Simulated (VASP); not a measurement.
# TaCl2F (P3m1) in VASP: further runs

TaCl2F is run at these levels: PBE; tasks: single point.

Program: VASP 6.6.1. These are calculated values, not measurements. Logs are shortened: lines on timing, memory, paths and dates and some standing lists are left out, and cuts for length are marked.

**1. The cell of the first run**

The structure is trigonal, space group P3m1 (No. 156). Conventional cell: a = 3.226 Å, b = 3.226 Å, c = 7.426 Å, α = 90.00°, β = 90.00°, γ = 120.00°. Ta (site symmetry 3m) has 6 Cl at 2.50 to 2.53 Å and 6 Ta at 3.23 Å within 3.3 Å. Within 3.1 Å of Cl (site symmetry 3m) lie 1 F at 2.34 Å and 3 Ta at 2.53 Å. Within 3.3 Å of Cl (site symmetry 3m) lie 3 Ta at 2.50 Å and 3 F at 2.53 Å and 6 Cl at 3.23 Å. Within 3.1 Å of F (site symmetry 3m) lie 4 Cl at 2.34 to 2.53 Å.

The cell was generated, and may not be a known phase.

**2. Single point, PBE**

Input file INCAR:

```
SYSTEM = TaCl2F
PREC = Accurate ; ENCUT = 600
EDIFF = 1E-6 ; ISMEAR = 0
SIGMA = 0.15 ; LREAL = .False.
LASPH = .True. ; NELM = 120
ALGO = Normal ; ISIF = 2
LWAVE = .False. ; LCHARG = .False.
GGA = PE ; NBANDS = 24
GGA_COMPAT = .False.
```

Input file KPOINTS:

```
Automatic mesh
0
Gamma
  4 4 2
  0 0 0
```

Input file POSCAR:

```
TaCl2F
1.0
    3.2262029494      0.0000000000      0.0000000000
   -1.6131014747      2.7939737119      0.0000000000
    0.0000000000      0.0000000000      7.4259344097
Ta Cl F
1 2 1
Direct
    0.0000000000      0.0000000000      0.0227877784
    0.6666666667      0.3333333333      0.2524190609
    0.3333333333      0.6666666667      0.7986089426
    0.6666666667      0.3333333333      0.5681842181
```

Potentials or basis: VASP PAW PBE potentials, release 64 (Ta_pv, Cl, F).

Started as:

```bash
$ cat potpaw_PBE.64/Ta_pv/POTCAR potpaw_PBE.64/Cl/POTCAR potpaw_PBE.64/F/POTCAR > POTCAR
$ mpirun -np 1 vasp_std > vasp.out
```

OUTCAR:

```text
SYSTEM = TaCl2F
   PREC = Accurate
   ENCUT = 600
   EDIFF = 1E-6
   ISMEAR = 0
   LREAL = .False.
   LASPH = .True.
   NELM = 120
   ISIF = 2
   GGA = PE

 ion  position               nearest neighbor table
   1  0.000  0.000  0.023-   3 2.50   3 2.50   3 2.50   2 2.53   2 2.53   2 2.53
   2  0.667  0.333  0.252-   1 2.53   1 2.53   1 2.53
   3  0.333  0.667  0.799-   1 2.50   1 2.50   1 2.50
   4  0.667  0.333  0.568-

  LATTYP: Found a hexagonal cell.
 ALAT       =     3.2262029494
 C/A-ratio  =     2.3017567482

  Lattice vectors:

 A1 = (   3.2262029494,   0.0000000000,   0.0000000000)
 A2 = (  -1.6131014747,   2.7939737119,   0.0000000000)
 A3 = (   0.0000000000,   0.0000000000,   7.4259344097)

Analysis of symmetry for initial positions (statically):
=====================================================================
 Subroutine PRICEL returns:
 Original cell was already a primitive cell.

 Routine SETGRP: Setting up the symmetry group for a
 hexagonal supercell.

 Subroutine GETGRP returns: Found  6 space group operations
 (whereof  6 operations were pure point group operations)
 out of a pool of 24 trial point group operations.

The static configuration has the point symmetry C_3v.

Analysis of symmetry for dynamics (positions and initial velocities):
=====================================================================
 Subroutine PRICEL returns:
 Original cell was already a primitive cell.

 Routine SETGRP: Setting up the symmetry group for a
 hexagonal supercell.

 Subroutine GETGRP returns: Found  6 space group operations
 (whereof  6 operations were pure point group operations)
 out of a pool of 24 trial point group operations.

The dynamic configuration has the point symmetry C_3v.

 Subroutine INISYM returns: Found  6 space group operations
 (whereof  6 operations are pure point group operations),
 and found     1 'primitive' translations

----------------------------------------------------------------------------------------

                                     Primitive cell

  volume of cell :      66.9368

  direct lattice vectors                    reciprocal lattice vectors
     3.226202949  0.000000000  0.000000000     0.309961901  0.178956587  0.000000000
    -1.613101475  2.793973712  0.000000000     0.000000000  0.357913174  0.000000000
     0.000000000  0.000000000  7.425934410     0.000000000  0.000000000  0.134663188

  length of vectors
     3.226202949  3.226202949  7.425934410     0.357913174  0.357913174  0.134663188

  position of ions in fractional coordinates (direct lattice)
     0.000000000  0.000000000  0.022787778
     0.666666667  0.333333333  0.252419061
     0.333333333  0.666666667  0.798608943
     0.666666667  0.333333333  0.568184218

  ion indices of the primitive-cell ions
   primitive index   ion index
                 1           1
                 2           2
                 3           3
                 4           4

----------------------------------------------------------------------------------------

 KPOINTS: Automatic mesh

Automatic generation of k-mesh.
 Grid dimensions read from file:
 generate k-points for:    4    4    2

 Generating k-lattice:

  Cartesian coordinates                     Fractional coordinates (reciprocal lattice)
     0.077490475  0.044739147  0.000000000     0.250000000  0.000000000  0.000000000
     0.000000000  0.089478294  0.000000000     0.000000000  0.250000000  0.000000000
     0.000000000  0.000000000  0.067331594     0.000000000  0.000000000  0.500000000

  Length of vectors
     0.089478294  0.089478294  0.067331594

  Shift w.r.t. Gamma in fractional coordinates (k-lattice)
     0.000000000  0.000000000  0.000000000

 Subroutine IBZKPT returns following result:
 ===========================================

 Found      8 irreducible k-points:

 Following reciprocal coordinates:
            Coordinates               Weight
  0.000000  0.000000  0.000000      1.000000
  0.250000  0.000000  0.000000      6.000000
  0.500000  0.000000  0.000000      3.000000
  0.250000  0.250000  0.000000      6.000000
  0.000000  0.000000  0.500000      1.000000
  0.250000  0.000000  0.500000      6.000000
  0.500000  0.000000  0.500000      3.000000
  0.250000  0.250000  0.500000      6.000000
   k-points           NKPTS =      8   k-points in BZ     NKDIM =      8   number of bands    NBANDS=     24
   number of dos      NEDOS =    301   number of ions     NIONS =      4
   total plane-waves  NPLWV =  47040
   dimension x,y,z NGX =    28 NGY =   28 NGZ =   60
   dimension x,y,z NGXF=    56 NGYF=   56 NGZF=  120
   ions per type =               1   2   1
   NGX,Y,Z   is equivalent  to a cutoff of  14.43, 14.43, 13.43 a.u.
   NGXF,Y,Z  is equivalent  to a cutoff of  28.86, 28.86, 26.86 a.u.
 SYSTEM =  TaCl2F
   PREC   = accura    normal or accurate (medium, high low for compatibility)
   ISTART =      0    job   : 0-new  1-cont  2-samecut
   ICHARG =      2    charge: 1-file 2-atom 10-const
   ISPIN  =      1    spin polarized calculation?
   LNONCOLLINEAR =      F non collinear calculations
   LSORBIT =      F    spin-orbit coupling
   LASPH  =      T    aspherical Exc in radial PAW
   ENCUT  =  600.0 eV  44.10 Ry    6.64 a.u.   6.44  6.44 14.83*2*pi/ulx,y,z
   NELM   =    120;   NELMIN=  2; NELMDL= -5     # of ELM steps
   EDIFF  = 0.1E-05   stopping-criterion for ELM
   LREAL  =      F    real-space projection
   EDIFFG = 0.1E-04   stopping-criterion for IOM
   NSW    =      0    number of steps for IOM
   IBRION =     -1    ionic relax: 0-MD 1-quasi-New 2-CG
   NFREE  =      0    steps in history (QN), initial steepest desc. (CG)
   ISIF   =      2    stress and relaxation
   ISYM   =      2    0-nonsym 1-usesym 2-fastsym
   POTIM  = 0.5000    time-step for ionic-motion
   TEBEG  =    0.0;   TEEND  =   0.0 temperature during run
   PSTRESS=    0.0 pullay stress
   NELECT =      32.0000    total number of electrons
   NUPDOWN=      -1.0000    fix difference up-down
   EMIN   =  10.00;   EMAX   =-10.00  energy-range for DOS
   EFERMI =   0.00;   METHOD = LEGACY
   ISMEAR =     0;   SIGMA  =   0.15  broadening in eV -4-tet -1-fermi 0-gaus
   EFERMI_NEDOS =   21; number of points for ismear=-14 and -15
   IALGO  =     38    algorithm
   IMIX   =      4    mixing-type and parameters
     AMIX     =   0.40;   BMIX     =  1.00
     AMIX_MAG =   1.60;   BMIX_MAG =  1.00
  volume/ion in A,a.u.               =      16.73       112.93
  Fermi-wavevector in a.u.,A,eV,Ry     =   1.280078  2.418997 22.294504  1.638600
  Thomas-Fermi vector in A             =   2.412527
   LORBIT       =      0    0 simple, 1 ext, 2 COOP (PROOUT), +10 PAW based schemes
   GGA     = PE    functional components
   LHFCALC =     F    Hartree Fock is set to
   AEXX    =    0.0000 exact exchange contribution
   IVDW    =     0    specifies the selected vdW correction
   LEPSILON=     F    determine dielectric tensor
   LRPA    =     F    only Hartree local field effects (RPA)
 non-spin polarized calculation
 Gauss-broadening in eV      SIGMA  =   0.15
  energy-cutoff  :      600.00
  volume of cell :       66.94
 maximum number of plane-waves:      2254
 NGX is ok and might be reduce to    28
   NGX = 13   NGY = 13   NGZ = 29

 number of electron      31.9999996 magnetization

 Free energy of the ion-electron system (eV)
  ---------------------------------------------------
  ext. energy  EPLUGINS =         0.00000000
  ---------------------------------------------------
  free energy    TOTEN  =       -20.42439078 eV

  energy without entropy =      -20.39807540  energy(sigma->0) =      -20.41123309

 E-fermi :   4.2041     XC(G=0): -10.4097

 val. band max:        4.1267728043   @ k =   0.2500   0.2500   0.0000
 cond. band min:       4.2239480454   @ k =   0.0000   0.0000   0.5000
 fundamental gap:      0.0971752411
 Fermi energy:         4.2041066821

 k-point     1 :       0.0000    0.0000    0.0000
  band No.  band energies     occupation
      1     -31.4782      2.00000
      2     -31.1478      2.00000
      3     -31.1478      2.00000
      4     -16.0655      2.00000
      5     -13.6941      2.00000
      6     -13.0849      2.00000
[... 16 lines left out ...]
     23      13.9873      0.00000
     24      14.1950      0.00000

 k-point     2 :       0.2500    0.0000    0.0000
  band No.  band energies     occupation
      1     -31.4378      2.00000
      2     -31.3505      2.00000
      3     -31.1943      2.00000
      4     -15.9138      2.00000
      5     -13.2005      2.00000
      6     -12.8866      2.00000
[... 16 lines left out ...]
     23      13.4800      0.00000
     24      13.8186      0.00000

 k-point     3 :       0.5000    0.0000    0.0000
  band No.  band energies     occupation
      1     -31.5465      2.00000
      2     -31.3962      2.00000
      3     -31.2404      2.00000
      4     -15.7684      2.00000
      5     -12.8913      2.00000
      6     -12.3881      2.00000
[... 16 lines left out ...]
     23      11.7982      0.00000
     24      14.0055      0.00000

 k-point     4 :       0.2500    0.2500    0.0000
  band No.  band energies     occupation
      1     -31.4712      2.00000
      2     -31.3970      2.00000
      3     -31.3182      2.00000
      4     -15.7707      2.00000
      5     -12.7514      2.00000
      6     -12.5410      2.00000
[... 16 lines left out ...]
     23      13.3477      0.00000
     24      13.8406      0.00000

 k-point     5 :       0.0000    0.0000    0.5000
  band No.  band energies     occupation
      1     -31.4782      2.00000
      2     -31.1478      2.00000
      3     -31.1478      2.00000
      4     -16.0397      2.00000
      5     -13.9032      2.00000
      6     -12.8748      2.00000
[... 16 lines left out ...]
     23      13.2400      0.00000
     24      14.0140      0.00000

 k-point     6 :       0.2500    0.0000    0.5000
  band No.  band energies     occupation
      1     -31.4378      2.00000
      2     -31.3505      2.00000
      3     -31.1944      2.00000
      4     -15.9066      2.00000
      5     -13.3186      2.00000
      6     -12.7685      2.00000
[... 16 lines left out ...]
     23      13.4867      0.00000
     24      14.2587      0.00000

 k-point     7 :       0.5000    0.0000    0.5000
  band No.  band energies     occupation
      1     -31.5465      2.00000
      2     -31.3962      2.00000
      3     -31.2404      2.00000
      4     -15.7711      2.00000
      5     -12.8315      2.00000
      6     -12.4506      2.00000
[... 16 lines left out ...]
     23      11.4553      0.00000
     24      14.2361      0.00000

 k-point     8 :       0.2500    0.2500    0.5000
  band No.  band energies     occupation
      1     -31.4712      2.00000
      2     -31.3970      2.00000
      3     -31.3182      2.00000
      4     -15.7715      2.00000
      5     -12.7240      2.00000
      6     -12.5681      2.00000
[... 16 lines left out ...]
     23      13.1848      0.00000
     24      13.5878      0.00000

------------------------ aborting loop because EDIFF is reached ----------------------------------------

  FORCE on cell =-STRESS in cart. coord.  units (eV):
  Direction    XX          YY          ZZ          XY          YZ          ZX
  --------------------------------------------------------------------------------------
  -------------------------------------------------------------------------------------
  Total       -0.0748840     -0.0748840      0.1676756     -0.0000000     -0.0000000      0.0000000
  in kB       -1.7923990     -1.7923990      4.0134275     -0.0000000     -0.0000000      0.0000000
  external PRESSURE =       0.1428765 kB  Pullay stress =       0.0000000 kB

 VOLUME and BASIS-vectors are now :
 -----------------------------------------------------------------------------
  energy-cutoff  :      600.00
  volume of cell :       66.94
      direct lattice vectors                 reciprocal lattice vectors
     3.226202949  0.000000000  0.000000000     0.309961901  0.178956587  0.000000000
    -1.613101475  2.793973712  0.000000000     0.000000000  0.357913174  0.000000000
     0.000000000  0.000000000  7.425934410     0.000000000  0.000000000  0.134663188

 POSITION                                       TOTAL-FORCE (eV/Angst)
 -----------------------------------------------------------------------------------
      0.00000      0.00000      0.16922        -0.000000     -0.000000      0.018899
      1.61310      0.93132      1.87445        -0.000000     -0.000000      0.003562
     -0.00000      1.86265      5.93042        -0.000000      0.000000     -0.036186
      1.61310      0.93132      4.21930         0.000000     -0.000000      0.013725
 -----------------------------------------------------------------------------------
    total drift:                               -0.000001      0.000001      0.000159

  FREE ENERGIE OF THE ION-ELECTRON SYSTEM (eV)
  ---------------------------------------------------
  free  energy   TOTEN  =       -20.4243907830 eV

  energy  without entropy=      -20.3980754024  energy(sigma->0) =      -20.41123309
```

Run time: 32 s. Hardware: 1 thread of Intel Xeon (Emerald Rapids), shared host; peak memory 0.21 GiB.

Results:

| Property | Result |
| --- | --- |
| Free energy | -20.4244 eV |
| Pressure | 0.0 GPa |
| Largest force | 0.036 eV/Å |
| Band gap on the k mesh | 0.10 eV (least direct gap 0.13 eV) |

Forces on the atoms (eV/Å):
```
Ta   0.000  0.000  0.019
Cl   0.000  0.000  0.004
Cl   0.000  0.000 -0.036
F    0.000  0.000  0.014
```

Caveat: the k points lie up to 0.56 Å⁻¹ apart; spin-orbit coupling is left out, which moves the levels of the heavy elements. A k mesh can miss the band edges.

**3. Single point, PBE**

This run uses another cell than the first one, of 18.85 Å³/atom.

Input file INCAR:

```
PREC = Accurate ; ENCUT = 600
EDIFF = 1E-6 ; ISMEAR = 0
SIGMA = 0.15 ; LREAL = F
LASPH = T ; NELM = 120
ALGO = Normal ; ISIF = 2
LWAVE = F ; LCHARG = T
GGA = PE ; LELF = T
LVHAR = T ; NBANDS = 24
GGA_COMPAT = F
```

Input file KPOINTS:

```
Automatic mesh
0
Gamma
  4 4 2
```

Input file POSCAR:

```
TaCl2F
1.0
    3.3154569275      0.0000000024      0.0000000000
   -1.6577284658      2.8712699232      0.0000000000
    0.0000000000      0.0000000000      7.9191275213
Ta Cl F
1 2 1
Direct
    0.0000000000      0.0000000000      0.4588867799
    0.0000000000      0.0000000000      0.1836602367
    0.6666666667      0.3333333333      0.6661921591
    0.6666666667      0.3333333333      0.9392608243
```

Potentials or basis: VASP PAW PBE potentials, release 64 (Ta_pv, Cl, F).

Started as:

```bash
$ cat potpaw_PBE.64/Ta_pv/POTCAR potpaw_PBE.64/Cl/POTCAR potpaw_PBE.64/F/POTCAR > POTCAR
$ mpirun -np 1 vasp_std > vasp.out
```

Run time: 29 s. Hardware: 1 thread of Intel Xeon 8481C, shared host; peak memory 0.22 GiB.

It converged, with:

| Property | Result |
| --- | --- |
| Free energy | -19.6479 eV |
| Pressure | 0.0 GPa |
| Largest force | 0.035 eV/Å |
| Band gap on the k mesh | 0.09 eV (least direct gap 0.40 eV) |

Forces in eV/Å, atoms in the order of the input:
```
Ta   0.000  0.000 -0.035
Cl   0.000  0.000 -0.002
Cl   0.000  0.000  0.029
F    0.000  0.000  0.009
```

Levels at points of the mesh, in eV from the valence-band top:
| k point | band 14 | band 15 | band 16 | band 17 | band 18 | band 19 |
| --- | --- | --- | --- | --- | --- | --- |
| (0.00, 0.00, 0.00) | -0.76 | -0.76 | -0.03 | 0.44 | 0.44 | 2.27 |
| (0.50, 0.00, 0.00) | -1.32 | -0.81 | -0.47 | 1.11 | 2.58 | 3.08 |
| (0.00, 0.00, 0.50) | -0.79 | -0.79 | 0.00 | 0.40 | 0.40 | 2.32 |
| (0.50, 0.00, 0.50) | -1.53 | -0.94 | -0.76 | 1.26 | 2.68 | 3.09 |

Caveat: the k points lie up to 0.55 Å⁻¹ apart; the smearing spreads over this small gap; spin-orbit coupling is left out, which moves the levels of the heavy elements. A k mesh can miss the band edges.

The gap in the log of VASP goes by the Fermi energy; the results here count the filled bands.